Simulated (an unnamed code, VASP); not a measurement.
# Two plane-wave programs on SiO2

File INCAR:

```
ALGO = Normal
EDIFF = 1E-6
EDIFFG = -0.005
ENCUT = 600
GGA = PS
IBRION = 2
ISIF = 3
ISMEAR = 0
LASPH = True
LCHARG = False
LREAL = False
LWAVE = False
NELM = 60
NSW = 100
PREC = Accurate
SIGMA = 0.02
```

KPOINTS

```
k-points
0
Gamma
  6 6 4
```

Contents of POSCAR:

```
SiO2
1.0
    4.2573816869     -2.4585013378      0.0000000000
    4.2573816869      2.4585013378      0.0000000000
    0.0000000000      0.0000000000      5.4070000000
Si O
3 6
Direct
    0.4701000000      0.0000000000      0.1667000000
    0.5299500000      0.4700500000      0.5000000000
    0.0000000000      0.5299000000      0.8333000000
    0.2671000000      0.5861000000      0.7147000000
    0.8536000000      0.4137000000      0.6193000000
    0.5863000000      0.1464000000      0.3807000000
    0.1460000000      0.2679000000      0.0493000000
    0.4139000000      0.7329000000      0.2853000000
    0.7321000000      0.8540000000      0.9507000000
```

Input for the unnamed code:

```yaml
crystal:
  lattice:
    - [4.2573816869, -2.4585013378, 0.0]
    - [4.2573816869, 2.4585013378, 0.0]
    - [0.0, 0.0, 5.407]
  atoms:
    - { symbol: Si, position: [0.4701, 0.0, 0.1667] }
    - { symbol: Si, position: [0.52995, 0.47005, 0.5] }
    - { symbol: Si, position: [0.0, 0.5299, 0.8333] }
    - { symbol: O, position: [0.2671, 0.5861, 0.7147] }
    - { symbol: O, position: [0.8536, 0.4137, 0.6193] }
    - { symbol: O, position: [0.5863, 0.1464, 0.3807] }
    - { symbol: O, position: [0.146, 0.2679, 0.0493] }
    - { symbol: O, position: [0.4139, 0.7329, 0.2853] }
    - { symbol: O, position: [0.7321, 0.854, 0.9507] }
basis:
  ecutwfc: 420
kpoints:
  mp_grid: { grid: [6, 6, 4] }
hamiltonian:
  xc: pbesol
scf:
  occupations: { method: gaussian, width: 0.02 }
output:
  forces: true
  stress: true
  eigenvalues: true
  write_density: true
  write_potential: true
  elf: true
  volumetric_format: npy
relax:
  adjacent_minimum: "off"
  f_tol: 0.005
  max_steps: 80
  cell: { stress_tol: 0.05 }
```

Alike in both runs: task relaxation of cell and atoms; functional PBEsol; k mesh 6 × 6 × 4; occupations gaussian, width 0.02 eV; no spin polarisation.

|  | VASP | unnamed code |
| --- | --- | --- |
| version | VASP 6.6.1 | unnamed code |
| potentials or method | VASP PAW PBE potentials, release 64 (Si, O), cutoff 600 eV | scalar-relativistic, plane waves, PAW |
| valence electrons in the cell | 48 | 48 |

The unnamed code gave:

| Property | Result |
| --- | --- |
| gap on the k mesh at the Fermi level, each at its own relaxed structure (eV) | 5.72 |
| relaxed volume (Å³/atom) | 12.81 |
| relaxed cell length with the largest relative difference (Å) | 4.948 |

Q: Estimate VASP's values.

A: gap on the k mesh at the Fermi level, each at its own relaxed structure (eV): 5.71; relaxed volume (Å³/atom): 12.83; relaxed cell length with the largest relative difference (Å): 4.951.

VASP's potentials were made for PBE, not for PBEsol.

Cost of the runs:

|  | unnamed code | VASP |
| --- | --- | --- |
| wall time | 66 s | not given |
| run on | 2 threads | 1 core |
| processor | Intel Xeon Platinum 8488C (Sapphire Rapids) | Intel Xeon 6975P-C (Granite Rapids) |
| launch command | `dft run input.yaml --threads 2 --pin off --max-ram 5120MiB --backend cpu --events-out ev --progress --plain --runs-dir out` | `mpirun -np 1 vasp_std > vasp.out` |

Each run was timed once on a shared host, so it is rough. The unnamed code's time covers its whole relaxation, of 8 steps. The unnamed code was a development build. These times show the scale of the cost.
